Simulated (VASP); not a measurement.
Set up this calculation in VASP 6.6.1, as the native input.

| Property | Result |
| --- | --- |
| Task | single point |
| Functional | r2SCAN |
| Potentials or basis | VASP PAW PBE potentials, release 64 (In_d, P) |
| Cutoff | 550 eV |
| k mesh | 4 × 4 × 4 |
| Occupations | gaussian, width 0.1 eV |
| Spin | no spin polarisation |
| Dipole correction | no |
| Further INCAR settings | ALGO = Normal; EDIFF = 1e-06; NBANDS = 38 |

InP3:

```
In P
1.0
     5.44410    0.00000    0.00000
     0.00000    5.44410    0.00000
     0.00000    0.00000    5.44410
In P
2 6
Direct
  0.00000 0.00000 0.00000
  0.50000 0.50000 0.50000
  0.00000 0.50000 0.25000
  0.00000 0.50000 0.75000
  0.25000 0.00000 0.50000
  0.75000 0.00000 0.50000
  0.50000 0.75000 0.00000
  0.50000 0.25000 0.00000
```

One way to write it, as run:

POSCAR

```
InP3
1.0
    5.4441037741      0.0000000000      0.0000000000
    0.0000000000      5.4441037741      0.0000000000
    0.0000000000      0.0000000000      5.4441037741
In P
2 6
Direct
    0.0000000000      0.0000000000      0.0000000000
    0.5000000000      0.5000000000      0.5000000000
    0.0000000000      0.5000000000      0.2500000000
    0.0000000000      0.5000000000      0.7500000000
    0.2500000000      0.0000000000      0.5000000000
    0.7500000000      0.0000000000      0.5000000000
    0.5000000000      0.7500000000      0.0000000000
    0.5000000000      0.2500000000      0.0000000000
```

INCAR.step1

```
PREC = Accurate ; ENCUT = 550
ISMEAR = 0 ; SIGMA = 0.1
LREAL = F ; LASPH = T
NELM = 120 ; NBANDS = 38
GGA = PE ; ALGO = Normal
EDIFF = 1E-5 ; LWAVE = T
LCHARG = F ; GGA_COMPAT = F
```

INCAR.step2

```
PREC = Accurate ; ENCUT = 550
EDIFF = 1E-6 ; ISMEAR = 0
SIGMA = 0.1 ; LREAL = F
LASPH = T ; NELM = 120
ALGO = Normal ; ISIF = 2
LWAVE = F ; LCHARG = F
METAGGA = R2SCAN ; LMIXTAU = T
NBANDS = 38 ; ISTART = 1
GGA_COMPAT = F
```

KPOINTS

```
Automatic mesh
0
Gamma
  4 4 4
```

Potentials or basis: VASP PAW PBE potentials, release 64 (In_d, P).

The run is started by

```console
$ cat potpaw_PBE.64/In_d/POTCAR potpaw_PBE.64/P/POTCAR > POTCAR
$ cp INCAR.step1 INCAR
$ mpirun -np 1 vasp_std > vasp.out
$ cp INCAR.step2 INCAR
$ mpirun -np 1 vasp_std > vasp.out
```

Results of the run:

```json
{
  "Pressure": "-7.6 GPa",
  "Band gap on the k mesh": "zero (bands 28 and 29 overlap by 1.61 eV)"
}
```

Caveat: the cell stands under tension; the PAW data sets were made with another functional, which shifts forces and pressure a little; spin-orbit coupling is left out, which moves the levels of the heavy elements.

Run time: 4 min on 1 thread of Intel Xeon 8481C, with other jobs on the host, peak memory 0.31 GiB.
